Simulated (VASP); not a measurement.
# Ir (Fm-3m) in VASP: single point with PBEsol

Aim: the single point of Ir with PBEsol.

Program: VASP 6.6.1. These are calculated values, not measurements. Logs are shortened: lines on timing, memory, paths and dates and some standing lists are left out, and cuts for length are marked.

### 1 The cell of the first run

The structure is cubic, space group Fm-3m (No. 225). Conventional cell: a = 3.815 Å, b = 3.815 Å, c = 3.815 Å, α = 90.00°, β = 90.00°, γ = 90.00°. Within 3.6 Å of Ir (site symmetry m-3m) lie 12 Ir at 2.70 Å.

### 2 Single point, PBEsol (13.88 Å³/atom)

The input, INCAR:

```
SYSTEM = Ir
  PREC = Accurate
  ENCUT = 500
  EDIFF = 1E-6
  ISMEAR = 0
  SIGMA = 0.05
  LREAL = .False.
  LASPH = .True.
  NELM = 120
  ALGO = Normal
  ISIF = 2
  LWAVE = .False.
  LCHARG = .False.
  GGA = PS
  NBANDS = 10
  GGA_COMPAT = .False.
```

The input, KPOINTS:

```
Automatic mesh
0
Gamma
  18 18 18
  0 0 0
```

The input, POSCAR:

```
Ir
1.0
    0.0000000000      1.9074022808      1.9074022808
    1.9074022808      0.0000000000      1.9074022808
    1.9074022808      1.9074022808      0.0000000000
Ir
1
Direct
    0.0000000000      0.0000000000      0.0000000000
```

Potentials or basis: VASP PAW PBE potentials, release 64 (Ir).

Launch:

```
$ cat potpaw_PBE.64/Ir/POTCAR > POTCAR
$ mpirun -np 1 vasp_std > vasp.out
```

OUTCAR:

```text
SYSTEM = Ir
   PREC = Accurate
   ENCUT = 500
   EDIFF = 1E-6
   ISMEAR = 0
   LREAL = .False.
   LASPH = .True.
   NELM = 120
   ISIF = 2
   GGA = PS

 ion  position               nearest neighbor table
   1  0.000  0.000  0.000-

  LATTYP: Found a face centered cubic cell.
 ALAT       =     3.8148045616

  Lattice vectors:

 A1 = (   0.0000000000,   1.9074022808,   1.9074022808)
 A2 = (   1.9074022808,   0.0000000000,   1.9074022808)
 A3 = (   1.9074022808,   1.9074022808,   0.0000000000)

Analysis of symmetry for initial positions (statically):
=====================================================================
 Subroutine PRICEL returns:
 Original cell was already a primitive cell.

 Routine SETGRP: Setting up the symmetry group for a
 face centered cubic supercell.

 Subroutine GETGRP returns: Found 48 space group operations
 (whereof 48 operations were pure point group operations)
 out of a pool of 48 trial point group operations.

The static configuration has the point symmetry O_h .

Analysis of symmetry for dynamics (positions and initial velocities):
=====================================================================
 Subroutine PRICEL returns:
 Original cell was already a primitive cell.

 Routine SETGRP: Setting up the symmetry group for a
 face centered cubic supercell.

 Subroutine GETGRP returns: Found 48 space group operations
 (whereof 48 operations were pure point group operations)
 out of a pool of 48 trial point group operations.

The dynamic configuration has the point symmetry O_h .

 Subroutine INISYM returns: Found 48 space group operations
 (whereof 48 operations are pure point group operations),
 and found     1 'primitive' translations

----------------------------------------------------------------------------------------

                                     Primitive cell

  volume of cell :      13.8790

  direct lattice vectors                    reciprocal lattice vectors
     0.000000000  1.907402281  1.907402281    -0.262136627  0.262136627  0.262136627
     1.907402281  0.000000000  1.907402281     0.262136627 -0.262136627  0.262136627
     1.907402281  1.907402281  0.000000000     0.262136627  0.262136627 -0.262136627

  length of vectors
     2.697474174  2.697474174  2.697474174     0.454033956  0.454033956  0.454033956

  position of ions in fractional coordinates (direct lattice)
     0.000000000  0.000000000  0.000000000

  ion indices of the primitive-cell ions
   primitive index   ion index
                 1           1

----------------------------------------------------------------------------------------

 KPOINTS: Automatic mesh

Automatic generation of k-mesh.
 Grid dimensions read from file:
 generate k-points for:   18   18   18

 Generating k-lattice:

  Cartesian coordinates                     Fractional coordinates (reciprocal lattice)
    -0.014563146  0.014563146  0.014563146     0.055555556  0.000000000  0.000000000
     0.014563146 -0.014563146  0.014563146     0.000000000  0.055555556  0.000000000
     0.014563146  0.014563146 -0.014563146     0.000000000  0.000000000  0.055555556

  Length of vectors
     0.025224109  0.025224109  0.025224109

  Shift w.r.t. Gamma in fractional coordinates (k-lattice)
     0.000000000  0.000000000  0.000000000

 Subroutine IBZKPT returns following result:
 ===========================================

 Found    195 irreducible k-points:

 Following reciprocal coordinates:
            Coordinates               Weight
  0.000000  0.000000  0.000000      1.000000
  0.055556  0.000000  0.000000      8.000000
  0.111111  0.000000  0.000000      8.000000
  0.166667  0.000000  0.000000      8.000000
  0.222222  0.000000  0.000000      8.000000
  0.277778  0.000000  0.000000      8.000000
[... 16 lines left out ...]
 -0.277778  0.055556  0.000000     24.000000
 -0.222222  0.055556  0.000000     24.000000
 [... further k-points ...]
   k-points           NKPTS =    195   k-points in BZ     NKDIM =    195   number of bands    NBANDS=     10
   number of dos      NEDOS =    301   number of ions     NIONS =      1
   total plane-waves  NPLWV =   8000
   dimension x,y,z NGX =    20 NGY =   20 NGZ =   20
   dimension x,y,z NGXF=    40 NGYF=   40 NGZF=   40
   ions per type =               1
   NGX,Y,Z   is equivalent  to a cutoff of  12.33, 12.33, 12.33 a.u.
   NGXF,Y,Z  is equivalent  to a cutoff of  24.65, 24.65, 24.65 a.u.
 SYSTEM =  Ir
   PREC   = accura    normal or accurate (medium, high low for compatibility)
   ISTART =      0    job   : 0-new  1-cont  2-samecut
   ICHARG =      2    charge: 1-file 2-atom 10-const
   ISPIN  =      1    spin polarized calculation?
   LNONCOLLINEAR =      F non collinear calculations
   LSORBIT =      F    spin-orbit coupling
   LASPH  =      T    aspherical Exc in radial PAW
   ENCUT  =  500.0 eV  36.75 Ry    6.06 a.u.   4.92  4.92  4.92*2*pi/ulx,y,z
   NELM   =    120;   NELMIN=  2; NELMDL= -5     # of ELM steps
   EDIFF  = 0.1E-05   stopping-criterion for ELM
   LREAL  =      F    real-space projection
   EDIFFG = 0.1E-04   stopping-criterion for IOM
   NSW    =      0    number of steps for IOM
   IBRION =     -1    ionic relax: 0-MD 1-quasi-New 2-CG
   NFREE  =      0    steps in history (QN), initial steepest desc. (CG)
   ISIF   =      2    stress and relaxation
   ISYM   =      2    0-nonsym 1-usesym 2-fastsym
   POTIM  = 0.5000    time-step for ionic-motion
   TEBEG  =    0.0;   TEEND  =   0.0 temperature during run
   PSTRESS=    0.0 pullay stress
   NELECT =       9.0000    total number of electrons
   NUPDOWN=      -1.0000    fix difference up-down
   EMIN   =  10.00;   EMAX   =-10.00  energy-range for DOS
   EFERMI =   0.00;   METHOD = LEGACY
   ISMEAR =     0;   SIGMA  =   0.05  broadening in eV -4-tet -1-fermi 0-gaus
   EFERMI_NEDOS =   21; number of points for ismear=-14 and -15
   IALGO  =     38    algorithm
   IMIX   =      4    mixing-type and parameters
     AMIX     =   0.40;   BMIX     =  1.00
     AMIX_MAG =   1.60;   BMIX_MAG =  1.00
  volume/ion in A,a.u.               =      13.88        93.66
  Fermi-wavevector in a.u.,A,eV,Ry     =   1.417001  2.677743 27.319012  2.007891
  Thomas-Fermi vector in A             =   2.538276
   LORBIT       =      0    0 simple, 1 ext, 2 COOP (PROOUT), +10 PAW based schemes
   GGA     = PS    functional components
   LHFCALC =     F    Hartree Fock is set to
   AEXX    =    0.0000 exact exchange contribution
   IVDW    =     0    specifies the selected vdW correction
   LEPSILON=     F    determine dielectric tensor
   LRPA    =     F    only Hartree local field effects (RPA)
 non-spin polarized calculation
 Gauss-broadening in eV      SIGMA  =   0.05
  energy-cutoff  :      500.00
  volume of cell :       13.88
 maximum number of plane-waves:       366
   NGX =  9   NGY =  9   NGZ =  9

 number of electron       9.0000001 magnetization

 Free energy of the ion-electron system (eV)
  ---------------------------------------------------
  ext. energy  EPLUGINS =         0.00000000
  ---------------------------------------------------
  free energy    TOTEN  =        -9.81766269 eV

  energy without entropy =       -9.81634141  energy(sigma->0) =       -9.81700205

 E-fermi :  10.6229     XC(G=0): -14.2142

 val. band max:       10.6138009183   @ k =   0.5000   0.2222   0.1111
 cond. band min:      10.6325791563   @ k =   0.3333   0.1111   0.0556
 fundamental gap:      0.0187782380
 Fermi energy:        10.6228814278

 k-point     1 :       0.0000    0.0000    0.0000
  band No.  band energies     occupation
      1      -0.8173      2.00000
      2       6.5632      2.00000
      3       6.5632      2.00000
      4       6.5632      2.00000
      5       9.3630      2.00000
      6       9.3630      2.00000
      7      24.8609      0.00000
      8      30.5506      0.00000
      9      30.5506      0.00000
     10      30.5506      0.00000

 k-point     2 :       0.0556    0.0000    0.0000
  band No.  band energies     occupation
      1      -0.6767      2.00000
      2       6.4863      2.00000
      3       6.6251      2.00000
      4       6.6251      2.00000
      5       9.3220      2.00000
      6       9.3220      2.00000
      7      25.1075      0.00000
      8      29.7931      0.00000
      9      30.7842      0.00000
     10      30.7842      0.00000

 k-point     3 :       0.1111    0.0000    0.0000
  band No.  band energies     occupation
      1      -0.2698      2.00000
      2       6.2891      2.00000
      3       6.7874      2.00000
      4       6.7874      2.00000
      5       9.2319      2.00000
      6       9.2319      2.00000
      7      25.7844      0.00000
      8      28.3236      0.00000
      9      31.4633      0.00000
     10      31.4633      0.00000

 k-point     4 :       0.1667    0.0000    0.0000
  band No.  band energies     occupation
      1       0.3529      2.00000
      2       6.0661      2.00000
      3       6.9700      2.00000
      4       6.9700      2.00000
      5       9.1955      2.00000
      6       9.1955      2.00000
      7      26.4774      0.00000
      8      26.9891      0.00000
      9      32.5248      0.00000
     10      32.5248      0.00000

 k-point     5 :       0.2222    0.0000    0.0000
  band No.  band energies     occupation
      1       1.0820      2.00000
      2       5.9695      2.00000
      3       7.0470      2.00000
      4       7.0470      2.00000
      5       9.3591      2.00000
      6       9.3591      2.00000
      7      25.1660      0.00000
      8      27.4566      0.00000
      9      33.8459      0.00000
     10      33.8459      0.00000

 k-point     6 :       0.2778    0.0000    0.0000
  band No.  band energies     occupation
      1       1.7273      2.00000
      2       6.2090      2.00000
      3       6.9639      2.00000
      4       6.9640      2.00000
      5       9.7793      2.00000
      6       9.7793      2.00000
      7      23.6327      0.00000
      8      27.1741      0.00000
      9      34.7675      0.00000
     10      34.7717      0.00000
[... 183 lines left out ...]
 k-point    21 :      -0.3889    0.0556    0.0000
  band No.  band energies     occupation
      1       2.3617      2.00000
      2       6.4905      2.00000
      3       6.6527      2.00000
      4       8.1555      2.00000
      5      10.8338      0.00000
      6      11.7109      0.00000
      7      19.6348      0.00000
      8      25.1407      0.00000
      9      30.5832      0.00000
     10      31.9409      0.00000

 k-point    22 :      -0.3333    0.0556    0.0000
  band No.  band energies     occupation
      1       2.2937      2.00000
      2       6.6619      2.00000
      3       6.8074      2.00000
      4       7.0841      2.00000
      5      10.1981      2.00000
      6      11.1328      0.00000
      7      21.4349      0.00000
      8      25.9459      0.00000
      9      31.5119      0.00000
     10      33.6018      0.00000

 k-point    23 :      -0.2778    0.0556    0.0000
  band No.  band energies     occupation
      1       2.0125      2.00000
      2       6.2284      2.00000
      3       6.8832      2.00000
      4       6.9951      2.00000
      5       9.5521      2.00000
      6      10.5025      1.99934
      7      23.2038      0.00000
      8      27.0023      0.00000
      9      32.5910      0.00000
     10      34.5281      0.00000

 k-point    24 :      -0.2222    0.0556    0.0000
  band No.  band energies     occupation
      1       1.4374      2.00000
      2       5.8730      2.00000
      3       7.0357      2.00000
      4       7.1309      2.00000
      5       9.0525      2.00000
      6       9.9450      2.00000
      7      24.7934      0.00000
      8      27.6437      0.00000
      9      32.8303      0.00000
     10      34.0568      0.00000

 [... further k-points ...]

------------------------ aborting loop because EDIFF is reached ----------------------------------------

  FORCE on cell =-STRESS in cart. coord.  units (eV):
  Direction    XX          YY          ZZ          XY          YZ          ZX
  --------------------------------------------------------------------------------------
  -------------------------------------------------------------------------------------
  Total        0.5078348      0.5078348      0.5078348     -0.0000000      0.0000000     -0.0000000
  in kB       58.6240950     58.6240950     58.6240950     -0.0000000      0.0000000     -0.0000000
  external PRESSURE =      58.6240950 kB  Pullay stress =       0.0000000 kB

 VOLUME and BASIS-vectors are now :
 -----------------------------------------------------------------------------
  energy-cutoff  :      500.00
  volume of cell :       13.88
      direct lattice vectors                 reciprocal lattice vectors
     0.000000000  1.907402281  1.907402281    -0.262136627  0.262136627  0.262136627
     1.907402281  0.000000000  1.907402281     0.262136627 -0.262136627  0.262136627
     1.907402281  1.907402281  0.000000000     0.262136627  0.262136627 -0.262136627

 POSITION                                       TOTAL-FORCE (eV/Angst)
 -----------------------------------------------------------------------------------
      0.00000      0.00000      0.00000         0.000000      0.000000      0.000000
 -----------------------------------------------------------------------------------
    total drift:                                0.000000     -0.000000     -0.000000

  FREE ENERGIE OF THE ION-ELECTRON SYSTEM (eV)
  ---------------------------------------------------
  free  energy   TOTEN  =        -9.8176626946 eV

  energy  without entropy=       -9.8163414086  energy(sigma->0) =       -9.81700205
```

Wall time 17 s (1 thread of Intel Xeon 8481C, shared host); peak memory 0.15 GiB.

What came out:

- Free energy: -9.8177 eV
- Pressure: 5.9 GPa
- Band gap on the k mesh: zero (an odd number of electrons rules out a gap without spin polarisation)

Levels at points of the mesh, in eV from the Fermi level:
| k point | band 2 | band 3 | band 4 | band 5 | band 6 | band 7 |
| --- | --- | --- | --- | --- | --- | --- |
| (0.00, 0.00, 0.00) | -4.06 | -4.06 | -4.06 | -1.26 | -1.26 | 14.24 |
| (0.50, 0.00, 0.00) | -4.16 | -4.16 | -0.91 | 0.90 | 0.90 | 7.39 |
| (0.50, 0.50, 0.00) | -7.62 | 0.88 | 1.49 | 1.49 | 1.60 | 10.69 |

Caveat: the cell stands under pressure; the PAW data sets were made with another functional, which shifts forces and pressure a little; spin-orbit coupling is left out, which moves the levels of the heavy elements.
